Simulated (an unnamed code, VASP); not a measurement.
## Two plane-wave programs on TiO2

The input INCAR:

```
PREC     = Accurate       # precision mode
ENCUT    = 600            # plane-wave cutoff, eV
EDIFF    = 1E-6           # SCF threshold, eV
ISMEAR   = 0              # smearing method
SIGMA    = 0.05           # smearing width, eV
LREAL    = F              # projectors in reciprocal space
LASPH    = T              # aspherical terms in the spheres
NELM     = 200            # most SCF steps
ALGO     = Normal         # electronic algorithm
ISIF     = 2              # what is computed and relaxed
LWAVE    = F              # write WAVECAR
LCHARG   = F              # write CHGCAR
LMAXMIX  = 4              # l up to which the mixer works
LDAU     = T              # DFT+U
LDAUTYPE = 2            
LDAUL    = 2 -1           # shell
LDAUU    = 4 0            # U, eV
LDAUJ    = 0 0          
LDAUPRINT= 1            
GGA      = PE             # functional
NBANDS   = 33             # bands
GGA_COMPAT= F
```

The input KPOINTS:

```
regular mesh
0
Gamma
  6 6 10
```

The input POSCAR:

```
TiO2
1.0
    4.8259977085      0.0000000000      0.0000000000
    0.0000000000      4.8259977085      0.0000000000
    0.0000000000      0.0000000000      3.0063836717
Ti O
2 4
Direct
    0.0000000000      0.0000000000      0.0000000000
    0.5000000000      0.5000000000      0.5000000000
    0.3056475955      0.3056475955      0.0000000000
    0.1943524045      0.8056475955      0.5000000000
    0.6943524045      0.6943524045      0.0000000000
    0.8056475955      0.1943524045      0.5000000000
```

Input for the unnamed code:

```yaml
crystal:
  lattice:
    - [4.8259977085, 0.0, 0.0]
    - [0.0, 4.8259977085, 0.0]
    - [0.0, 0.0, 3.0063836717]
  atoms:
    - { symbol: Ti, position: [0.0, 0.0, 0.0] }
    - { symbol: Ti, position: [0.5, 0.5, 0.5] }
    - { symbol: O, position: [0.3056475955, 0.3056475955, 0.0] }
    - { symbol: O, position: [0.1943524045, 0.8056475955, 0.5] }
    - { symbol: O, position: [0.6943524045, 0.6943524045, 0.0] }
    - { symbol: O, position: [0.8056475955, 0.1943524045, 0.5] }
basis:
  ecutwfc: 420
kpoints:
  mp_grid: { grid: [6, 6, 10] }
hamiltonian:
  xc: pbe
  hubbard: { sites: [{ species: Ti, l: d, u_eff: 4.0 }] }
scf:
  occupations: { method: gaussian, width: 0.05 }
  convergence: { dr2_threshold: 1.0e-11 }
output:
  forces: true
  eigenvalues: true
  stress: true
```

Alike in both runs: task single point; functional PBE; k mesh 6 × 6 × 10; occupations gaussian, width 0.05 eV; no spin polarisation; Hubbard terms Ti d U = 4.0 eV.

|  | VASP | unnamed code |
| --- | --- | --- |
| version | VASP 6.6.1 | unnamed code |
| potentials or method | VASP PAW PBE potentials, release 64 (Ti_sv, O) | scalar-relativistic, plane waves, PAW |
| plane-wave cutoff (eV) | 600 | 420 |
| valence electrons in the cell | 48 | 48 |

|  | VASP | unnamed code | unnamed code less VASP |
| --- | --- | --- | --- |
| gap on the k mesh at the Fermi level (eV) | 2.12 | 2.07 | -0.055 |
| pressure (GPa) | -10.5 | -13.4 | -2.90 |
| traceless stress, the component that is largest in VASP (GPa) | 3.61 | 3.21 | -0.408 |
| rms of the force components (eV/Å) | 0.125 | 0.207 | +0.0823 |

The programs project onto different local orbitals, so the same U acts differently, and such runs can settle in different states. Atom by atom the forces differ by 0.082 eV/Å (rms over components).

Run times:

|  | unnamed code | VASP |
| --- | --- | --- |
| wall time | 16 s | not given |
| run on | 2 threads | 1 core |
| processor | Intel Xeon at 2.5 GHz (Skylake/Cascade Lake) | virtual AMD Turin |
| launch command | `dft run input.yaml --threads 2 --pin off --max-ram 5120MiB --backend cpu --events-out ev --progress --plain --runs-dir out` | `mpirun -np 1 vasp_std > vasp.out` |

Each time is that of a single run on a shared host, so it is rough. A time includes anything else that the run computed. The unnamed code was a development build. These times show the scale of the cost.
